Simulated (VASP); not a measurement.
## H7C2Cl: single point with r2SCAN

The system is H7C2Cl.

```
CELL_PARAMETERS angstrom
7.78544 0.00000 0.00000
0.00000 7.78544 0.00000
0.00000 0.00000 7.78544
ATOMIC_POSITIONS crystal
C 0.62445 0.41941 0.15647
C 0.80697 0.48300 0.17477
C 0.79618 0.97303 0.70872
C 0.73092 0.10335 0.57067
C 0.35845 0.11545 0.99802
C 0.22162 0.98064 0.96614
H 0.60089 0.31899 0.24647
H 0.53648 0.52791 0.19064
H 0.59169 0.37633 0.03063
H 0.82554 0.59011 0.08325
H 0.81659 0.54485 0.30066
H 0.90325 0.38291 0.15994
H 0.68764 0.95829 0.79452
H 0.82900 0.84741 0.64894
H 0.89674 0.03065 0.77990
H 0.83538 0.13514 0.47519
H 0.62657 0.03530 0.49017
H 0.67581 0.21033 0.62939
H 0.39402 0.16797 0.87091
H 0.32173 0.22807 0.08067
H 0.48001 0.06756 0.04855
H 0.17043 0.93556 0.08798
H 0.12669 0.03993 0.88374
H 0.28322 0.88499 0.88619
H 0.15815 0.69618 0.34210
H 0.84022 0.92080 0.01290
H 0.34489 0.61957 0.77007
Cl 0.23227 0.80426 0.42886
Cl 0.79722 0.94711 0.17022
Cl 0.47451 0.53721 0.71432
```

```yaml
Program: VASP 6.6.1
Task: single point
Functional: r2SCAN
Potentials_or_basis: VASP PAW PBE potentials, release 64 (C, H, Cl)
Cutoff: 580 eV
k_mesh: 1 × 1 × 1
Occupations: fermi-dirac, width 0.05 eV
Spin: no spin polarisation
Dipole_correction: no
Further_INCAR_settings: ALGO = Normal; EDIFF = 1e-06; NBANDS = 54
```

- Pressure: 0.5 GPa
- Largest force: 3.770 eV/Å

Forces in eV/Å, atoms in the order of the input:
```
C   -0.303  1.298  0.631
C   -0.281  1.056 -0.204
C   -1.437  0.095 -1.618
C    0.636 -3.066 -2.099
C    0.571  1.344 -0.344
C    0.662  0.815  0.185
H   -0.280 -0.777  0.532
H    0.299 -0.607 -0.272
H   -0.049 -0.273 -0.711
H    0.330 -0.548  0.106
H    0.352 -0.225  0.083
H    0.102  0.032 -0.056
H   -0.193 -0.452  0.336
H    0.074  0.694  0.513
H    1.063  0.176  0.436
H   -0.762  0.067  0.883
H    1.023  0.836  0.914
H   -0.539  1.610  0.570
H   -0.063  0.181  0.346
H   -0.054 -0.894 -0.546
H   -0.194 -0.305  0.281
H   -0.211 -0.393 -0.305
H   -0.553 -0.063  0.176
H   -0.122 -0.731  0.154
H   -0.948 -1.340 -1.071
H   -0.072  0.026  0.107
H   -0.128  0.066  0.029
Cl   0.877  1.374  1.070
Cl   0.025  0.080 -0.065
Cl   0.174 -0.077 -0.059
```

Stress tensor (GPa, compression positive):
```
 0.78  0.61  0.47
 0.61  0.68 -0.01
 0.47 -0.01  0.07
```

Levels at points of the mesh, in eV from the Fermi level:
```tsv
k point	band 30	band 31	band 32	band 33	band 34	band 35	band 36	band 37
(0.00, 0.00, 0.00)	-1.68	-1.46	-1.37	-1.28	5.27	6.42	6.63	7.00
```

Run time: 4.3 min on 1 thread of Intel Xeon 8481C (shared host), peak memory 0.6 GiB.

Caveat: the k points lie up to 0.81 Å⁻¹ apart, too coarse for converged energies, forces and pressures; the PAW data sets were made with another functional, which shifts forces and pressure a little.
